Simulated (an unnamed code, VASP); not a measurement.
Two plane-wave programs on Cu3O2

```xyz
5
Lattice="-2.0740 2.0740 3.4750 2.0740 -2.0740 3.4750 2.0740 2.0740 -3.4750" Properties=species:S:1:pos:R:3 pbc="T T T"
Cu    2.0740    0.0000    1.7375
Cu    0.0000    2.0740    1.7375
Cu    0.0000    0.0000    0.0000
O     2.0740    0.0000    0.0000
O     0.0000    2.0740    0.0000
```

Alike in both runs: task single point; functional PBE; k mesh 14 × 14 × 14; occupations gaussian, width 0.15 eV; no spin polarisation.

|  | VASP | unnamed code |
| --- | --- | --- |
| version | VASP 6.6.1 | unnamed code |
| potentials or method | VASP PAW PBE potentials, release 64 (Cu_sv_GW, O) | scalar-relativistic, plane waves, PAW |
| plane-wave cutoff (eV) | 820 | 520 |
| valence electrons in the cell | 69 | 69 |

The unnamed code gave:

- gap on the k mesh at the Fermi level (eV): none
- pressure (GPa): 10.8
- traceless stress, the component that is largest in VASP (GPa): 19.75

Question: Estimate VASP's values.

Answer: gap on the k mesh at the Fermi level (eV): none; pressure (GPa): 10.0; traceless stress, the component that is largest in VASP (GPa): 19.97.

A gap of «none» marks a metal or a gap that the smearing closes. The functional is the same, so the differences come from potentials, cutoffs and numerics.

Run times:

|  | VASP | unnamed code |
| --- | --- | --- |
| wall time | not given | 15 s |
| run on | 1 core | 4 threads |
| processor | Intel Xeon Platinum 8488C (Sapphire Rapids) | Arm Neoverse V2 |
| launch command | `mpirun -np 1 vasp_std > vasp.out` | `dft run input.yaml --threads 4 --pin off --max-ram 8192MiB --backend cpu --events-out ev --progress --plain --runs-dir out` |

Each time is that of a single run on a shared host, so it is rough. A run may also have computed things that aren't shown. The unnamed code was a development build.
